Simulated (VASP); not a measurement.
# TmI4 (Cmmm) in VASP: further runs

The runs below take TmI4 through single point, with PBE.

Program: VASP 6.6.1. These are calculated values, not measurements. Logs are shortened: lines on timing, memory, paths and dates and some standing lists are left out, and cuts for length are marked.

## 1. The cell of the first run

Symmetry: Cmmm, No. 65, orthorhombic system. Conventional cell: a = 10.699 Å, b = 11.276 Å, c = 4.025 Å, α = 90.00°, β = 90.00°, γ = 90.00°. Tm (site symmetry mmm) has 6 I at 2.98 to 2.99 Å and 2 Tm at 4.03 Å within 4.1 Å. Within 4.4 Å of I (site symmetry m2m) lie 2 Tm at 2.98 Å and 7 I at 4.03 to 4.40 Å. Within 4.3 Å of I (site symmetry 2mm) lie 1 Tm at 2.99 Å and 6 I at 4.03 to 4.23 Å.

The cell was generated, and may not be a known phase.

## 2. Single point, PBE

INCAR

```
SYSTEM = TmI4
ALGO = Normal
EDIFF = 1E-6
ENCUT = 500
GGA = PE
GGA_COMPAT = .FALSE.
ISIF = 2
ISMEAR = 0
LASPH = .TRUE.
LCHARG = .FALSE.
LMAXMIX = 6
LREAL = .FALSE.
LWAVE = .FALSE.
NBANDS = 26
NELM = 200
PREC = Accurate
SIGMA = 0.1
```

KPOINTS

```
k-points
0
G
  4 4 8
  0 0 0
```

POSCAR

```
TmI4
1.0
    5.3494033726     -5.6381342912      0.0000000000
    5.3494033726      5.6381342912      0.0000000000
    0.0000000000      0.0000000000      4.0251599137
Tm I
1 4
Direct
    0.0000000000      0.0000000000      0.0000000000
    0.8049594840      0.1950405160      0.5000000000
    0.1950405160      0.8049594840      0.5000000000
    0.2798298837      0.2798298837      0.0000000000
    0.7201701163      0.7201701163      0.0000000000
```

Potentials or basis: VASP PAW PBE potentials, release 64 (Tm_3, I), 4f in core.

Run with:

```console
cat potpaw_PBE.64/Tm_3/POTCAR potpaw_PBE.64/I/POTCAR > POTCAR
mpirun -np 1 vasp_std > vasp.out
```

OUTCAR:

```text
SYSTEM = TmI4
   EDIFF = 1E-6
   ENCUT = 500
   GGA = PE
   ISIF = 2
   ISMEAR = 0
   LASPH = .TRUE.
   LREAL = .FALSE.
   NELM = 200
   PREC = Accurate

 ion  position               nearest neighbor table
   1  0.000  0.000  0.000-   2 2.98   3 2.98   2 2.98   3 2.98   4 2.99   5 2.99
   2  0.805  0.195  0.500-   1 2.98   1 2.98
   3  0.195  0.805  0.500-   1 2.98   1 2.98
   4  0.280  0.280  0.000-   1 2.99
   5  0.720  0.720  0.000-   1 2.99

  LATTYP: Found a base centered orthorhombic cell.
 ALAT       =    10.6988067452
 B/A-ratio  =     1.0539744152
 C/A-ratio  =     0.3762251258

  Lattice vectors:

 A1 = (   5.3494033726,  -5.6381342912,   0.0000000000)
 A2 = (   5.3494033726,   5.6381342912,   0.0000000000)
 A3 = (   0.0000000000,   0.0000000000,   4.0251599137)

Analysis of symmetry for initial positions (statically):
=====================================================================
 Subroutine PRICEL returns:
 Original cell was already a primitive cell.

 Routine SETGRP: Setting up the symmetry group for a
 base centered orthorhombic supercell.

 Subroutine GETGRP returns: Found  8 space group operations
 (whereof  8 operations were pure point group operations)
 out of a pool of  8 trial point group operations.

The static configuration has the point symmetry D_2h.

Analysis of symmetry for dynamics (positions and initial velocities):
=====================================================================
 Subroutine PRICEL returns:
 Original cell was already a primitive cell.

 Routine SETGRP: Setting up the symmetry group for a
 base centered orthorhombic supercell.

 Subroutine GETGRP returns: Found  8 space group operations
 (whereof  8 operations were pure point group operations)
 out of a pool of  8 trial point group operations.

The dynamic configuration has the point symmetry D_2h.

 Subroutine INISYM returns: Found  8 space group operations
 (whereof  8 operations are pure point group operations),
 and found     1 'primitive' translations

----------------------------------------------------------------------------------------

                                     Primitive cell

  volume of cell :     242.8029

  direct lattice vectors                    reciprocal lattice vectors
     5.349403373 -5.638134291  0.000000000     0.093468367 -0.088681818  0.000000000
     5.349403373  5.638134291  0.000000000     0.093468367  0.088681818  0.000000000
     0.000000000  0.000000000  4.025159914     0.000000000  0.000000000  0.248437335

  length of vectors
     7.772044437  7.772044437  4.025159914     0.128844094  0.128844094  0.248437335

  position of ions in fractional coordinates (direct lattice)
     0.000000000  0.000000000  0.000000000
     0.804959484  0.195040516  0.500000000
     0.195040516  0.804959484  0.500000000
     0.279829884  0.279829884  0.000000000
     0.720170116  0.720170116  0.000000000

  ion indices of the primitive-cell ions
   primitive index   ion index
                 1           1
                 2           2
                 3           3
                 4           4
                 5           5

----------------------------------------------------------------------------------------

 KPOINTS: k-points

Automatic generation of k-mesh.
 Grid dimensions read from file:
 generate k-points for:    4    4    8

 Generating k-lattice:

  Cartesian coordinates                     Fractional coordinates (reciprocal lattice)
     0.023367092 -0.022170455  0.000000000     0.250000000  0.000000000  0.000000000
     0.023367092  0.022170455  0.000000000     0.000000000  0.250000000  0.000000000
     0.000000000  0.000000000  0.031054667     0.000000000  0.000000000  0.125000000

  Length of vectors
     0.032211024  0.032211024  0.031054667

  Shift w.r.t. Gamma in fractional coordinates (k-lattice)
     0.000000000  0.000000000  0.000000000

 Subroutine IBZKPT returns following result:
 ===========================================

 Found     35 irreducible k-points:

 Following reciprocal coordinates:
            Coordinates               Weight
  0.000000  0.000000  0.000000      1.000000
  0.250000  0.000000  0.000000      4.000000
  0.500000  0.000000  0.000000      2.000000
  0.250000  0.250000  0.000000      2.000000
  0.500000  0.250000  0.000000      4.000000
 -0.250000  0.250000  0.000000      2.000000
[... 16 lines left out ...]
  0.250000  0.000000  0.375000      8.000000
  0.500000  0.000000  0.375000      4.000000
 [... further k-points ...]
   k-points           NKPTS =     35   k-points in BZ     NKDIM =     35   number of bands    NBANDS=     26
   number of dos      NEDOS =    301   number of ions     NIONS =      5
   total plane-waves  NPLWV = 108000
   dimension x,y,z NGX =    60 NGY =   60 NGZ =   30
   dimension x,y,z NGXF=   120 NGYF=  120 NGZF=   60
   ions per type =               1   4
   NGX,Y,Z   is equivalent  to a cutoff of  12.83, 12.83, 12.39 a.u.
   NGXF,Y,Z  is equivalent  to a cutoff of  25.67, 25.67, 24.78 a.u.
 SYSTEM =  TmI4
   PREC   = accura    normal or accurate (medium, high low for compatibility)
   ISTART =      0    job   : 0-new  1-cont  2-samecut
   ICHARG =      2    charge: 1-file 2-atom 10-const
   ISPIN  =      1    spin polarized calculation?
   LNONCOLLINEAR =      F non collinear calculations
   LSORBIT =      F    spin-orbit coupling
   LASPH  =      T    aspherical Exc in radial PAW
   ENCUT  =  500.0 eV  36.75 Ry    6.06 a.u.  14.17 14.17  7.34*2*pi/ulx,y,z
   NELM   =    200;   NELMIN=  2; NELMDL= -5     # of ELM steps
   EDIFF  = 0.1E-05   stopping-criterion for ELM
   LREAL  =      F    real-space projection
   EDIFFG = 0.1E-04   stopping-criterion for IOM
   NSW    =      0    number of steps for IOM
   IBRION =     -1    ionic relax: 0-MD 1-quasi-New 2-CG
   NFREE  =      0    steps in history (QN), initial steepest desc. (CG)
   ISIF   =      2    stress and relaxation
   ISYM   =      2    0-nonsym 1-usesym 2-fastsym
   POTIM  = 0.5000    time-step for ionic-motion
   TEBEG  =    0.0;   TEEND  =   0.0 temperature during run
   PSTRESS=    0.0 pullay stress
   NELECT =      37.0000    total number of electrons
   NUPDOWN=      -1.0000    fix difference up-down
   EMIN   =  10.00;   EMAX   =-10.00  energy-range for DOS
   EFERMI =   0.00;   METHOD = LEGACY
   ISMEAR =     0;   SIGMA  =   0.10  broadening in eV -4-tet -1-fermi 0-gaus
   EFERMI_NEDOS =   21; number of points for ismear=-14 and -15
   IALGO  =     38    algorithm
   IMIX   =      4    mixing-type and parameters
     AMIX     =   0.40;   BMIX     =  1.00
     AMIX_MAG =   1.60;   BMIX_MAG =  1.00
  volume/ion in A,a.u.               =      48.56       327.70
  Fermi-wavevector in a.u.,A,eV,Ry     =   0.874428  1.652430 10.403348  0.764625
  Thomas-Fermi vector in A             =   1.993958
   LORBIT       =      0    0 simple, 1 ext, 2 COOP (PROOUT), +10 PAW based schemes
   GGA     = PE    functional components
   LHFCALC =     F    Hartree Fock is set to
   AEXX    =    0.0000 exact exchange contribution
   IVDW    =     0    specifies the selected vdW correction
   LEPSILON=     F    determine dielectric tensor
   LRPA    =     F    only Hartree local field effects (RPA)
 non-spin polarized calculation
 Gauss-broadening in eV      SIGMA  =   0.10
  energy-cutoff  :      500.00
  volume of cell :      242.80
 maximum number of plane-waves:      6214
 NGX is ok and might be reduce to    60
   NGX = 29   NGY = 29   NGZ = 15

 number of electron      37.0000008 magnetization

 Free energy of the ion-electron system (eV)
  ---------------------------------------------------
  ext. energy  EPLUGINS =         0.00000000
  ---------------------------------------------------
  free energy    TOTEN  =       -15.37331251 eV

  energy without entropy =      -15.34046259  energy(sigma->0) =      -15.35688755

 E-fermi :   0.4546     XC(G=0):  -7.3080

 val. band max:        0.4466972009   @ k =   0.2500   0.0000   0.0000
 cond. band min:       0.4574583991   @ k =   0.5000   0.2500   0.1250
 fundamental gap:      0.0107611982
 Fermi energy:         0.4545926319

 k-point     1 :       0.0000    0.0000    0.0000
  band No.  band energies     occupation
      1     -24.3777      2.00000
      2     -24.3682      2.00000
      3     -24.3319      2.00000
      4     -11.3199      2.00000
      5     -10.9237      2.00000
      6     -10.6316      2.00000
[... 18 lines left out ...]
     25       5.8589      0.00000
     26       6.6168      0.00000

 k-point     2 :       0.2500    0.0000    0.0000
  band No.  band energies     occupation
      1     -24.3777      2.00000
      2     -24.3682      2.00000
      3     -24.3319      2.00000
      4     -11.3011      2.00000
      5     -10.9316      2.00000
      6     -10.6377      2.00000
[... 18 lines left out ...]
     25       5.9834      0.00000
     26       6.4393      0.00000

 k-point     3 :       0.5000    0.0000    0.0000
  band No.  band energies     occupation
      1     -24.3777      2.00000
      2     -24.3682      2.00000
      3     -24.3319      2.00000
      4     -11.2802      2.00000
      5     -10.9420      2.00000
      6     -10.6468      2.00000
[... 18 lines left out ...]
     25       6.4923      0.00000
     26       6.5371      0.00000

 k-point     4 :       0.2500    0.2500    0.0000
  band No.  band energies     occupation
      1     -24.3777      2.00000
      2     -24.3682      2.00000
      3     -24.3319      2.00000
      4     -11.2843      2.00000
      5     -10.9300      2.00000
      6     -10.6662      2.00000
[... 18 lines left out ...]
     25       6.3679      0.00000
     26       6.4862      0.00000
[... 496 lines left out ...]
      1     -24.4408      2.00000
      2     -24.3607      2.00000
      3     -24.3265      2.00000
      4     -10.8639      2.00000
      5     -10.8557      2.00000
      6     -10.4999      2.00000
[... 18 lines left out ...]
     25       6.3136      0.00000
     26       7.4638      0.00000

 k-point    23 :       0.2500    0.0000    0.3750
  band No.  band energies     occupation
      1     -24.4408      2.00000
      2     -24.3607      2.00000
      3     -24.3265      2.00000
      4     -10.8630      2.00000
      5     -10.8506      2.00000
      6     -10.4948      2.00000
[... 18 lines left out ...]
     25       6.5504      0.00000
     26       7.2296      0.00000

 k-point    24 :       0.5000    0.0000    0.3750
  band No.  band energies     occupation
      1     -24.4408      2.00000
      2     -24.3607      2.00000
      3     -24.3265      2.00000
      4     -10.8619      2.00000
      5     -10.8456      2.00000
      6     -10.4868      2.00000
[... 18 lines left out ...]
     25       6.7252      0.00000
     26       7.2475      0.00000

 [... further k-points ...]
[... 5 lines left out ...]
  --------------------------------------------------------------------------------------
  -------------------------------------------------------------------------------------
  Total        0.1558600      0.1683113      0.1042795      0.0000000      0.0000000      0.0000000
  in kB        1.0284692      1.1106314      0.6881066      0.0000000      0.0000000      0.0000000
  external PRESSURE =       0.9424024 kB  Pullay stress =       0.0000000 kB

 VOLUME and BASIS-vectors are now :
 -----------------------------------------------------------------------------
  energy-cutoff  :      500.00
  volume of cell :      242.80
      direct lattice vectors                 reciprocal lattice vectors
     5.349403373 -5.638134291  0.000000000     0.093468367 -0.088681818  0.000000000
     5.349403373  5.638134291  0.000000000     0.093468367  0.088681818  0.000000000
     0.000000000  0.000000000  4.025159914     0.000000000  0.000000000  0.248437335

 POSITION                                       TOTAL-FORCE (eV/Angst)
 -----------------------------------------------------------------------------------
      0.00000      0.00000      0.00000         0.000000      0.000000     -0.000000
      5.34940     -3.43881      2.01258         0.000000      0.032107     -0.000000
      5.34940      3.43881      2.01258         0.000000     -0.032107      0.000000
      2.99385      0.00000      0.00000         0.023579      0.000000     -0.000000
      7.70496      0.00000      0.00000        -0.023579      0.000000     -0.000000
 -----------------------------------------------------------------------------------
    total drift:                               -0.000000     -0.000000      0.000000

  FREE ENERGIE OF THE ION-ELECTRON SYSTEM (eV)
  ---------------------------------------------------
  free  energy   TOTEN  =       -15.3733125085 eV

  energy  without entropy=      -15.3404625949  energy(sigma->0) =      -15.35688755
```

Run time: 2.1 min. Hardware: 1 thread of AMD EPYC 9R45 (Zen 5), shared host; peak memory 0.39 GiB.

What came out:

```yaml
Free_energy: -15.3733 eV
Pressure: 0.1 GPa
Largest_force: 0.032 eV/Å
Band_gap_on_the_k_mesh: zero (an odd number of electrons rules out a gap without spin polarisation)
```

Forces in eV/Å, atoms in the order of the input:
```
Tm   0.000  0.000  0.000
I    0.000  0.032  0.000
I    0.000 -0.032  0.000
I    0.024  0.000  0.000
I   -0.024  0.000  0.000
```

Caveat: spin-orbit coupling is left out, which moves the levels of the heavy elements; this functional lacks dispersion, which binds layers or chains, so the pressure and a relaxed spacing across them are unreliable; the 4f electrons are frozen in the core, so they carry no moment and show no levels; an odd number of electrons without spin polarisation forces a metal; a magnetic or distorted state may lie lower; the run has no spin polarisation. Spin polarisation is off, so any magnetic state and its effect on volume and gap are missing.

## 3. Single point, PBE

This run uses another cell than the first one, of 48.73 Å³/atom.

INCAR

```
SYSTEM = TmI4
  ALGO = Normal
  EDIFF = 1E-6
  ENCUT = 500
  GGA = PE
  GGA_COMPAT = .False.
  ISIF = 2
  ISMEAR = 0
  LASPH = .True.
  LCHARG = .True.
  LELF = .True.
  LMAXMIX = 6
  LREAL = .False.
  LVHAR = .True.
  LWAVE = .False.
  NBANDS = 26
  NELM = 200
  PREC = Accurate
  SIGMA = 0.1
```

KPOINTS

```
k-points
0
Gamma
  4 4 8
  0 0 0
```

POSCAR

```
TmI4
1.0
    5.3434335203     -5.6712057549      0.0000000000
    5.3434335203      5.6712057549      0.0000000000
    0.0000000000      0.0000000000      4.0198494793
Tm I
1 4
Direct
    0.0000000000      0.0000000000      0.0000000000
    0.8059812546      0.1940187454      0.5000000000
    0.1940187454      0.8059812546      0.5000000000
    0.2803069305      0.2803069305      0.0000000000
    0.7196930695      0.7196930695      0.0000000000
```

Potentials or basis: VASP PAW PBE potentials, release 64 (Tm_3, I), 4f in core.

Run with:

```console
cat potpaw_PBE.64/Tm_3/POTCAR potpaw_PBE.64/I/POTCAR > POTCAR
mpirun -np 1 vasp_std > vasp.out
```

Run time: 2.1 min. Hardware: 1 thread of AMD EPYC 9R45 (Zen 5), shared host; peak memory 0.39 GiB.

The run converged. Its results:

- Free energy: -15.3734 eV
- Pressure: 0.1 GPa
- Largest force: 0.033 eV/Å
- Band gap on the k mesh: zero (an odd number of electrons rules out a gap without spin polarisation)

Forces in eV/Å, atoms in the order of the input:
```
Tm   0.000  0.000  0.000
I    0.000  0.033  0.000
I    0.000 -0.033  0.000
I    0.022  0.000  0.000
I   -0.022  0.000  0.000
```

Levels at points of the mesh, in eV from the Fermi level:
| k point | band 16 | band 17 | band 18 | band 19 | band 20 | band 21 | band 22 | band 23 |
| --- | --- | --- | --- | --- | --- | --- | --- | --- |
| (0.00, 0.00, 0.00) | -0.18 | 0.11 | 0.14 | 0.40 | 2.37 | 4.02 | 4.30 | 4.56 |
| (0.50, 0.00, 0.00) | -0.26 | -0.18 | 0.11 | 0.37 | 2.38 | 4.11 | 4.29 | 5.33 |
| (0.50, 0.50, 0.00) | -0.44 | -0.39 | 0.13 | 0.30 | 2.37 | 4.31 | 4.45 | 4.79 |
| (0.00, 0.00, 0.50) | -0.77 | -0.75 | -0.68 | -0.41 | 3.56 | 3.60 | 4.93 | 5.22 |
| (0.50, 0.00, 0.50) | -0.72 | -0.66 | -0.59 | -0.33 | 3.31 | 3.45 | 5.09 | 5.38 |
| (0.50, 0.50, 0.50) | -0.66 | -0.53 | -0.45 | -0.28 | 3.22 | 3.42 | 5.00 | 5.19 |

Caveat: spin-orbit coupling is left out, which moves the levels of the heavy elements; this functional lacks dispersion, which binds layers or chains, so the pressure and a relaxed spacing across them are unreliable; the 4f electrons are frozen in the core, so they carry no moment and show no levels; an odd number of electrons without spin polarisation forces a metal; a magnetic or distorted state may lie lower; the run has no spin polarisation. Spin polarisation is off, so any magnetic state and its effect on volume and gap are missing.

[end of part 1 of 2]

The gap in the log of VASP goes by the Fermi energy; the results here count the filled bands.